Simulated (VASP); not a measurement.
# RaSe: single point with PBE

RaSe:

```
Ra Se
1.0
     4.09330    0.00000    0.00000
     0.00000    4.09330    0.00000
     0.00000    0.00000    4.09330
Ra Se
1 1
Direct
  0.00000 0.00000 0.00000
  0.50000 0.50000 0.50000
```

```json
{
 "Program": "VASP 6.6.1",
 "Task": "single point",
 "Functional": "PBE",
 "Potentials or basis": "VASP PAW PBE potentials, release 64 (Ra_sv, Se)",
 "Cutoff": "520 eV",
 "k mesh": "8 × 8 × 8",
 "Occupations": "gaussian, width 0.05 eV",
 "Spin": "no spin polarisation",
 "Dipole correction": "no",
 "Further INCAR settings": "ALGO = Fast; EDIFF = 1e-07; NBANDS = 15"
}
```

The pressure is 0.0 GPa and the band gap on the k mesh is 1.71 eV (least direct gap 1.75 eV).

Levels at points of the mesh, in eV from the valence-band top:
```csv
k point,band 5,band 6,band 7,band 8,band 9,band 10,band 11,band 12
"(0.00, 0.00, 0.00)",-10.64,-0.04,-0.04,-0.04,1.71,1.71,2.25,6.87
"(0.50, 0.00, 0.00)",-9.80,-2.90,-0.56,-0.56,2.71,5.11,5.96,6.48
"(0.50, 0.50, 0.00)",-10.43,-1.19,-1.19,0.00,1.92,3.27,4.54,4.54
"(0.50, 0.50, 0.50)",-10.65,-2.45,-2.45,-2.45,7.02,7.02,7.02,7.65
```

Run time: 51 s on 1 thread of AMD EPYC 7R43 64-Core Processor (Zen 3) (shared host), peak memory 0.17 GiB.

Caveat: spin-orbit coupling is left out, which moves the levels of the heavy elements. A k mesh can miss the band edges.
